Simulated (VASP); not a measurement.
Runs of VASP 6.6.1 on TiO2. The structure is that of space group I4_1/amd (No. 141), or close to it. The cells are those of the table. 

| cell | gap on the mesh (eV) | pressure (GPa) | largest force (eV/Å) |
| --- | --- | --- | --- |
| a = 5.636 Å, angles 142.5, 142.5, 54.1°, 6 atoms | (a) | 24.6 | 0.58 |
| a = 5.542 Å, angles 141.1, 141.1, 56.2°, 6 atoms | (c) | (b) | 0.02 |
| a = 5.246 Å, angles 137.3, 137.3, 61.9°, 6 atoms | 2.92 | 29.1 | 2.56 |
| a = 5.335 Å, angles 138.8, 138.8, 59.7°, 6 atoms | 2.94 | 27.8 | 1.50 |

Alike in all rows: task single point; level PBE+U; potentials or basis VASP PAW PBE potentials, release 64 (Ti_sv, O); no spin polarisation; Ti d U = 4.0 eV; k mesh 8 × 8 × 8; cutoff (eV) 600; smearing gaussian 0.05 eV.

Q: Fill in the values left out.

A: (a) 2.99; (b) 20.8; (c) 2.91.

Caveats: forces of over 1 eV/Å act on the atoms, so gaps and moduli don't describe the material at rest (at least some runs); the stress differs along the axes, from 9 to 33 GPa (at least some runs); the stress differs along the axes, from 13 to 25 GPa (at least some runs); the stress differs along the axes, from 17 to 53 GPa (at least some runs); the stress differs along the axes, from 23 to 38 GPa (at least some runs).

A k mesh can miss the band edges.

Time and hardware: 4 timed runs behind this (PBE+U single point; inputs of 6 atoms) took 3.7 to 6.4 min of wall time each, on one MPI rank of virtual AMD Turin. Launch command: `mpirun -np 1 vasp_std > vasp.out`. The hosts were shared with other jobs.
